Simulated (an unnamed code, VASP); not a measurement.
Co: VASP beside the unnamed code

File INCAR:

```
ALGO = Normal
EDIFF = 1E-8
ENCUT = 510
GGA = PE
GGA_COMPAT = False
ISIF = 2
ISMEAR = -1
ISPIN = 2
LASPH = True
LCHARG = False
LEFG = True
LMAXMIX = 4
LORBIT = 11
LREAL = False
LWAVE = False
MAGMOM = 2 2
NBANDS = 28
NELM = 200
PREC = Accurate
SIGMA = 0.05
```

KPOINTS

```
k-points
0
Gamma
  19 19 10
```

The input POSCAR:

```
Co
1.0
    2.5945708955      0.0000000000      0.0000000000
   -1.2972854477      2.2469643074      0.0000000000
    0.0000000000      0.0000000000      4.0910000000
Co
2
Direct
    0.3333333333      0.6666666667      0.2500000000
    0.6666666667      0.3333333333      0.7500000000
```

Input for the unnamed code:

```yaml
crystal:
  lattice:
    - [2.5945708955, 0.0, 0.0]
    - [-1.2972854477, 2.2469643074, 0.0]
    - [0.0, 0.0, 4.091]
  atoms:
    - { symbol: Co, position: [0.3333333333, 0.6666666667, 0.25], spin: 2.0 }
    - { symbol: Co, position: [0.6666666667, 0.3333333333, 0.75], spin: 2.0 }
magnetization:
  spin_polarized: true
kpoints:
  mp_grid: { grid: [19, 19, 10] }
scf:
  occupations: { method: fermi_dirac, width: 0.05 }
hamiltonian:
  xc: pbe
  pseudopotentials: { kind: paw }
output:
  forces: true
  stress: true
  eigenvalues: true
  efg: { contact_densities: true }
  write_density: true
  write_potential: true
  elf: true
  volumetric_format: npy
```

Change from the starting cell: equal xx and yy strain of +3 %, PAW files.

Alike in both runs: task electric field gradients; functional PBE; k mesh 19 × 19 × 10; occupations fermi-dirac, width 0.05 eV; collinear spin.

```csv
,VASP,unnamed code
version,VASP 6.6.1,unnamed code
potentials or method,"VASP PAW PBE potentials, release 64 (Co_sv)","PAW with the unnamed code's default frozen-core files, scalar-relativistic"
plane-wave cutoff (eV),510,420
valence electrons in the cell,34,34
```

The unnamed code gave:

| Item | Value |
| --- | --- |
| net moment per atom (μB) | 1.67 |
| size of the moment on the site where the two differ most (μB) | 1.76 |
| size of Vzz on the site where it differs most (V/Å²) | 8.8 |

Problem. What did VASP give for the same quantities?

Solution. net moment per atom (μB): 1.67; size of the moment on the site where the two differ most (μB): 1.75; size of Vzz on the site where it differs most (V/Å²): 8.8.

Site moments also hang on the region over which each program counts them.

Time and hardware:

- unnamed code: 11 s of wall time on 1 thread of an Intel Xeon 6975P-C (Granite Rapids), started by `dft run input.yaml --threads 1 --pin off --max-ram 3072MiB --backend cpu --events-out ev --progress --plain --runs-dir out`.

Each run was timed once on a host shared with other jobs, which can slow it. A run may also have computed things that aren't shown. The unnamed code was a development build.
